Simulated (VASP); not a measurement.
# Fe3Si6Ag11 (P1) in VASP: single point with PBE

Aim: the single point of Fe3Si6Ag11 with PBE.

Program: VASP 6.6.1. These are calculated values, not measurements. Logs are shortened: lines on timing, memory, paths and dates and some standing lists are left out, and cuts for length are marked.

## Step 1: The cell of the first run

The typed cell holds 20 atoms: a = 7.131 Å, b = 7.130 Å, c = 7.863 Å, α = 107.28°, β = 107.00°, γ = 110.49°.

## Step 2: Single point, PBE, collinear spin, ferromagnetic start

INCAR

```
PREC     = Accurate       # precision mode
ENCUT    = 520            # plane-wave cutoff, eV
EDIFF    = 1E-6           # SCF threshold, eV
ISMEAR   = 0              # smearing method
SIGMA    = 0.1            # smearing width, eV
LREAL    = Auto         
LASPH    = True           # aspherical terms in the spheres
NELM     = 150            # most SCF steps
ALGO     = Normal         # electronic algorithm
ISIF     = 2              # what is computed and relaxed
LWAVE    = False          # write WAVECAR
LCHARG   = False          # write CHGCAR
ISPIN    = 2              # spin polarisation
MAGMOM   = 0 0 0 0 0 0 4 4 4 0 0 0 0 0 0 0 0 0 0 0 # initial moments
LORBIT   = 11             # projections on sites
LMAXMIX  = 4              # l up to which the mixer works
GGA      = PE             # functional
NBANDS   = 104            # bands
LUSENCCL = False
```

KPOINTS

```
Automatic mesh
0
Gamma
  3 4 4
```

POSCAR

```
Fe3Si6Ag11
1.0
   -5.5612370000      4.0650970000      1.8427700000
    5.5609990000      4.0645180000     -1.8423260000
   -2.1381710000     -4.0650810000     -6.3816180000
Si Fe Ag
6 3 11
Direct
    0.1167621226      0.7189953226      0.8357641659
    0.3306803079      0.0571700971      0.3879445761
    0.4362911590      0.1302476602      0.1149334911
    0.5034557439      0.5587229077      0.0626933208
    0.9631345514      0.2504295306      0.2137624648
    0.9846007579      0.6784731795      0.1148495807
    0.3483029863      0.7899260204      0.1383306983
    0.0852604094      0.0038350660      0.0891850442
    0.7401311017      0.4207664939      0.1609841833
    0.9914543936      0.3254174922      0.9104845927
    0.5847262997      0.9188038843      0.9103361829
    0.0829357746      0.0083092875      0.7227822411
    0.2472701048      0.4293712582      0.6767800579
    0.1683128895      0.6957064196      0.4844183435
    0.5224811364      0.2402110586      0.7626355048
    0.7145006187      0.6398914605      0.7227966625
    0.6251387818      0.9243649337      0.5495425364
    0.3939874862      0.4608220782      0.3282015569
    0.7886805395      0.3160240439      0.4844319489
    0.8671296865      0.9337661839      0.3280563532
```

Potentials or basis: VASP PAW PBE potentials, release 64 (Si, Fe, Ag).

The run is started by

```
> cat potpaw_PBE.64/Si/POTCAR potpaw_PBE.64/Fe/POTCAR potpaw_PBE.64/Ag/POTCAR > POTCAR
> mpirun -np 1 vasp_std > vasp.out
```

OUTCAR:

```text
PREC = Accurate
   ENCUT = 520
   EDIFF = 1E-6
   ISMEAR = 0
   LREAL = Auto
   LASPH = True
   NELM = 150
   ISIF = 2
   ISPIN = 2
   LORBIT = 11
   GGA = PE

 ion  position               nearest neighbor table
   1  0.117  0.719  0.836-   7 2.25   8 2.51  12 2.53  16 2.53   3 2.68   6 2.68  13 2.68  19 2.86
                            14 2.86  11 2.92  10 2.92
   2  0.331  0.057  0.388-   8 2.31   7 2.36  15 2.52   3 2.60   6 2.60  17 2.73  14 2.85  19 2.85
                            18 2.95  20 2.95  13 3.30
   3  0.436  0.130  0.115-   9 2.25   8 2.27   7 2.36  11 2.58   2 2.60  18 2.63   1 2.68  19 2.76
                            12 2.99   4 3.09  15 3.26
   4  0.503  0.559  0.063-   9 2.29   7 2.32  18 2.63  20 2.63  13 2.70  15 2.82  10 3.09  11 3.09
                             3 3.09   6 3.10
   5  0.963  0.250  0.214-   8 2.31   9 2.33  18 2.62  20 2.62  10 2.64  11 2.64  19 2.77  14 2.77
                            13 3.18
   6  0.985  0.678  0.115-   9 2.25   8 2.27   7 2.36  10 2.58   2 2.60  20 2.63   1 2.68  14 2.76
                            16 2.99   4 3.10  15 3.26
   7  0.348  0.790  0.138-   1 2.25   4 2.32   6 2.36   3 2.36   2 2.36   8 2.81  17 2.89  11 2.93
                            10 2.93  20 3.19  18 3.19
   8  0.085  0.004  0.089-   3 2.27   6 2.27   2 2.31   5 2.31   1 2.51  18 2.81  20 2.81   7 2.81
                            16 2.89  12 2.89  10 3.18  11 3.18
   9  0.740  0.421  0.161-   3 2.25   6 2.25   4 2.29   5 2.33  15 2.69  14 2.82  19 2.82  10 3.11
                            11 3.11  20 3.17  18 3.17
  10  0.991  0.325  0.910-   6 2.58   5 2.64  12 2.71   1 2.92   7 2.93  17 2.94  15 2.96  13 3.01
                             4 3.09   9 3.11   8 3.18  19 3.21  18 3.26  11 3.31
  11  0.585  0.919  0.910-   3 2.58   5 2.64  16 2.71   1 2.92   7 2.93  17 2.94  15 2.96  13 3.01
                             4 3.09   9 3.11   8 3.18  14 3.21  20 3.26  10 3.31
  12  0.083  0.008  0.723-   1 2.53  10 2.71  20 2.82  14 2.83  15 2.85   8 2.89  17 2.90   3 2.99
                            13 2.99  16 3.00
  13  0.247  0.429  0.677-   1 2.68   4 2.70  15 2.78  19 2.86  14 2.86  12 2.99  16 2.99  11 3.01
                            10 3.01   5 3.18  18 3.25  20 3.25   2 3.30
  14  0.168  0.696  0.484-   6 2.76   5 2.77   9 2.82  12 2.83   2 2.85   1 2.86  13 2.86  17 2.89
                            18 2.95  19 3.09  11 3.21  15 3.33  20 3.35
  15  0.522  0.240  0.763-   2 2.52   9 2.69  13 2.78   4 2.82  17 2.84  16 2.85  12 2.85  10 2.96
                            11 2.96   6 3.26   3 3.26  19 3.33  14 3.33
  16  0.715  0.640  0.723-   1 2.53  11 2.71  18 2.82  19 2.83  15 2.85   8 2.89  17 2.90   6 2.99
                            13 2.99  12 3.00
  17  0.625  0.924  0.550-   2 2.73  18 2.79  20 2.79  15 2.84  19 2.89  14 2.89   7 2.89  16 2.90
                            12 2.90  10 2.94  11 2.94
  18  0.394  0.461  0.328-   5 2.62   4 2.63   3 2.63  17 2.79   8 2.81  16 2.82  14 2.95   2 2.95
                             9 3.17   7 3.19  13 3.25  10 3.26  19 3.36
  19  0.789  0.316  0.484-   3 2.76   5 2.77   9 2.82  16 2.83   2 2.85   1 2.86  13 2.86  17 2.89
                            20 2.95  14 3.09  10 3.21  15 3.33  18 3.36
  20  0.867  0.934  0.328-   5 2.62   4 2.63   6 2.63  17 2.79   8 2.81  12 2.82   2 2.95  19 2.95
                             9 3.17   7 3.19  13 3.25  11 3.26  14 3.35

  LATTYP: Found a triclinic cell.
 ALAT       =     7.8626781099
 B/A-ratio  =     1.1329226277
 C/A-ratio  =     1.0339498708
 COS(alpha) =     0.0001248745
 COS(beta)  =     0.5170460843
 COS(gamma) =     0.6448640071

  Lattice vectors:

 A1 = (  -2.1381710000,  -4.0650810000,  -6.3816180000)
 A2 = (   3.4228280000,  -0.0005630000,  -8.2239440000)
 A3 = (   0.0002380000,  -8.1296150000,  -0.0004440000)

Analysis of symmetry for initial positions (statically):
=====================================================================
 Subroutine PRICEL returns:
 Original cell was already a primitive cell.

 Routine SETGRP: Setting up the symmetry group for a
 triclinic supercell.

 Subroutine GETGRP returns: Found  1 space group operations
 (whereof  1 operations were pure point group operations)
 out of a pool of  2 trial point group operations.

The static configuration has the point symmetry C_1 .

Analysis of symmetry for dynamics (positions and initial velocities):
=====================================================================
 Subroutine PRICEL returns:
 Original cell was already a primitive cell.

 Routine SETGRP: Setting up the symmetry group for a
 triclinic supercell.

 Subroutine GETGRP returns: Found  1 space group operations
 (whereof  1 operations were pure point group operations)
 out of a pool of  2 trial point group operations.

The dynamic configuration has the point symmetry C_1 .

Analysis of structural, dynamic, and magnetic symmetry:
=====================================================================
[... 146 lines left out ...]
   EDIFF  = 0.1E-05   stopping-criterion for ELM
   LREAL  =      T    real-space projection
   EDIFFG = 0.1E-04   stopping-criterion for IOM
   NSW    =      0    number of steps for IOM
   IBRION =     -1    ionic relax: 0-MD 1-quasi-New 2-CG
   NFREE  =      0    steps in history (QN), initial steepest desc. (CG)
   ISIF   =      2    stress and relaxation
   ISYM   =      2    0-nonsym 1-usesym 2-fastsym
   POTIM  = 0.5000    time-step for ionic-motion
   TEBEG  =    0.0;   TEEND  =   0.0 temperature during run
   PSTRESS=    0.0 pullay stress
   NELECT =     169.0000    total number of electrons
   NUPDOWN=      -1.0000    fix difference up-down
   EMIN   =  10.00;   EMAX   =-10.00  energy-range for DOS
   EFERMI =   0.00;   METHOD = LEGACY
   ISMEAR =     0;   SIGMA  =   0.10  broadening in eV -4-tet -1-fermi 0-gaus
   EFERMI_NEDOS =   21; number of points for ismear=-14 and -15
   IALGO  =     38    algorithm
   IMIX   =      4    mixing-type and parameters
     AMIX     =   0.40;   BMIX     =  1.00
     AMIX_MAG =   1.60;   BMIX_MAG =  1.00
  volume/ion in A,a.u.               =      16.03       108.15
  Fermi-wavevector in a.u.,A,eV,Ry     =   1.322555  2.499266 23.798642  1.749151
  Thomas-Fermi vector in A             =   2.452227
   LORBIT       =     11    0 simple, 1 ext, 2 COOP (PROOUT), +10 PAW based schemes
   GGA     = PE    functional components
   LHFCALC =     F    Hartree Fock is set to
   AEXX    =    0.0000 exact exchange contribution
   IVDW    =     0    specifies the selected vdW correction
   LEPSILON=     F    determine dielectric tensor
   LRPA    =     F    only Hartree local field effects (RPA)
 spin polarized calculation
 Gauss-broadening in eV      SIGMA  =   0.10
  energy-cutoff  :      520.00
  volume of cell :      320.53
 maximum number of plane-waves:      8645
 NGX is ok and might be reduce to    54

 number of electron     169.0000000 magnetization      12.0000000

 number of electron     169.0000004 magnetization       0.8715497

 Free energy of the ion-electron system (eV)
  ---------------------------------------------------
  ext. energy  EPLUGINS =         0.00000000
  ---------------------------------------------------
  free energy    TOTEN  =       -84.99003003 eV

  energy without entropy =      -84.95476749  energy(sigma->0) =      -84.97239876

 E-fermi :   8.1313     XC(G=0): -11.7615

 val. band max:        8.1266529667   @ k =   0.0000   0.0000   0.5000
 cond. band min:       8.1342273106   @ k =   0.3333   0.2500   0.5000
 fundamental gap:      0.0075743439
 Fermi energy:         8.1312998040

 spin component 1

 k-point     1 :       0.0000    0.0000    0.0000
  band No.  band energies     occupation
      1      -3.1033      1.00000
      2      -0.9089      1.00000
      3      -0.7402      1.00000
      4      -0.6420      1.00000
      5      -0.3288      1.00000
      6       0.5456      1.00000
[... 2365 lines left out ...]
     95      10.5082      0.00000
     96      10.7117      0.00000

 [... further k-points ...]

 spin component 2

 k-point     1 :       0.0000    0.0000    0.0000
  band No.  band energies     occupation
      1      -3.1028      1.00000
      2      -0.9038      1.00000
      3      -0.7352      1.00000
      4      -0.6624      1.00000
      5      -0.3393      1.00000
      6       0.5505      1.00000
[... 2365 lines left out ...]
     95      10.6033      0.00000
     96      10.7832      0.00000

 [... further k-points ...]

 [bands above 96 left out]

------------------------ aborting loop because EDIFF is reached ----------------------------------------

  FORCE on cell =-STRESS in cart. coord.  units (eV):
  Direction    XX          YY          ZZ          XY          YZ          ZX
  --------------------------------------------------------------------------------------
  -------------------------------------------------------------------------------------
  Total       -0.5974845      0.8516920     -0.0527651      0.0073678     -0.0099039     -0.8184857
  in kB       -2.9865303      4.2571880     -0.2637469      0.0368281     -0.0495045     -4.0912062
  external PRESSURE =       0.3356369 kB  Pullay stress =       0.0000000 kB

 VOLUME and BASIS-vectors are now :
 -----------------------------------------------------------------------------
  energy-cutoff  :      520.00
  volume of cell :      320.53
      direct lattice vectors                 reciprocal lattice vectors
    -5.561237000  4.065097000  1.842770000    -0.104287528  0.123006373 -0.043413175
     5.560999000  4.064518000 -1.842326000     0.057563468  0.123014073 -0.097646507
    -2.138171000 -4.065081000 -6.381618000    -0.046732443  0.000006335 -0.141046330

 POSITION                                       TOTAL-FORCE (eV/Angst)
 -----------------------------------------------------------------------------------
      1.56198     -0.00043     -6.44299        -0.075673     -0.003964     -0.060968
     -2.35056     -0.00041     -1.97167        -0.002068      0.005752      0.040850
     -1.94776      1.83575     -0.16944        -0.051548     -0.023278     -0.001034
      0.17317      4.06268     -0.50168         0.145187      0.008968     -0.058785
     -4.42064      4.06415     -0.05069        -0.011735      0.002511      0.021429
     -1.94818      6.29329     -0.16850        -0.047387      0.021765     -0.021692
[... 12 lines left out ...]
     -3.66443      2.52129     -2.22032         0.014247     -0.043121      0.011548
     -0.33108      5.98670     -2.21591        -0.000595      0.015232      0.079382
 -----------------------------------------------------------------------------------
    total drift:                                0.002099      0.001454      0.008201

  FREE ENERGIE OF THE ION-ELECTRON SYSTEM (eV)
  ---------------------------------------------------
  free  energy   TOTEN  =       -84.9900300308 eV

  energy  without entropy=      -84.9547674871  energy(sigma->0) =      -84.97239876

 total charge

# of ion       s       p       d       tot
------------------------------------------
    1        0.770   0.809   0.000   1.579
    2        0.779   0.788   0.000   1.567
    3        0.773   0.847   0.000   1.620
    4        0.809   0.771   0.000   1.580
    5        0.788   0.807   0.000   1.594
    6        0.773   0.847   0.000   1.620
[... 12 lines left out ...]
   19        0.401   0.332   9.127   9.859
   20        0.427   0.360   9.118   9.906
--------------------------------------------------
tot         10.538  10.111 120.055 140.704

 magnetization (x)

# of ion       s       p       d       tot
------------------------------------------
    1        0.000   0.005   0.000   0.006
    2       -0.001   0.004   0.000   0.003
    3       -0.004  -0.009   0.000  -0.013
    4       -0.002  -0.006   0.000  -0.008
    5       -0.003  -0.012   0.000  -0.015
    6       -0.004  -0.009   0.000  -0.013
[... 12 lines left out ...]
   19       -0.005  -0.001   0.004  -0.002
   20       -0.000   0.000  -0.001  -0.001
--------------------------------------------------
tot         -0.012  -0.016   0.899   0.871
```

It took 31 min on 1 × NVIDIA H100 80GB with 1 thread of Intel Xeon Platinum 8481C at 2.70GHz (Sapphire Rapids), shared host; peak memory 2.1 GiB.

What came out:

```yaml
Free_energy: -84.9900 eV
Pressure: 0.0 GPa
Largest_force: 0.203 eV/Å
Net_moment: 0.87 μB per cell
Site_moments: Si +0.01, +0.00, -0.01 (each value once); Fe -0.27, +0.03, +1.16; Ag -0.00, +0.00, +0.01, -0.01 (each value once) μB
Valence_electrons_inside_the_program's_atomic_spheres: Si 1.58, 1.57, 1.62, 1.59 (each value once); Fe 7.46, 7.50, 7.43; Ag 9.87, 9.91, 9.86, 9.89 (each value once)
```

Forces in eV/Å, atoms in the order of the input:
```
Si  -0.076 -0.004 -0.061
Si  -0.002  0.006  0.041
Si  -0.052 -0.023 -0.001
Si   0.145  0.009 -0.059
Si  -0.012  0.003  0.021
Si  -0.047  0.022 -0.022
Fe   0.048  0.004 -0.197
Fe  -0.065 -0.007  0.154
Fe   0.000  0.004  0.073
Ag   0.026 -0.003 -0.024
Ag   0.028 -0.001 -0.026
Ag  -0.004 -0.002 -0.022
Ag   0.015  0.008 -0.008
Ag   0.015  0.037  0.017
Ag  -0.041 -0.004  0.018
Ag  -0.003 -0.006 -0.028
Ag   0.010 -0.007 -0.037
Ag  -0.001 -0.008  0.070
Ag   0.014 -0.043  0.012
Ag  -0.001  0.015  0.079
```

Stress tensor (GPa, compression positive):
```
-0.30  0.00 -0.41
 0.00  0.43  0.00
-0.41  0.00 -0.03
```

Levels at points of the mesh, in eV from the Fermi level:
Spin up:
```tsv
k point	band 81	band 82	band 83	band 84	band 85	band 86	band 87	band 88	band 89	band 90
(0.00, 0.00, 0.00)	-0.79	-0.45	-0.43	-0.37	-0.28	-0.27	0.44	1.06	1.63	1.76
(0.00, 0.50, 0.00)	-0.90	-0.76	-0.64	-0.51	-0.15	0.11	0.59	0.82	0.94	1.20
(0.00, 0.00, 0.50)	-0.93	-0.89	-0.68	-0.35	-0.22	-0.11	0.32	0.52	0.57	1.05
(0.00, 0.50, 0.50)	-0.85	-0.72	-0.49	-0.43	0.04	0.17	0.28	0.49	1.06	1.16
```
Spin down:
| k point | band 80 | band 81 | band 82 | band 83 | band 84 | band 85 | band 86 | band 87 | band 88 | band 89 |
| --- | --- | --- | --- | --- | --- | --- | --- | --- | --- | --- |
| (0.00, 0.00, 0.00) | -0.73 | -0.63 | -0.51 | -0.23 | -0.21 | -0.14 | -0.02 | 0.86 | 1.10 | 1.69 |
| (0.00, 0.50, 0.00) | -0.89 | -0.77 | -0.54 | -0.47 | -0.28 | 0.12 | 0.35 | 0.71 | 0.83 | 0.98 |
| (0.00, 0.00, 0.50) | -0.90 | -0.75 | -0.66 | -0.48 | -0.18 | 0.00 | 0.30 | 0.32 | 0.66 | 0.82 |
| (0.00, 0.50, 0.50) | -0.82 | -0.74 | -0.57 | -0.39 | -0.08 | 0.18 | 0.29 | 0.37 | 0.78 | 1.14 |
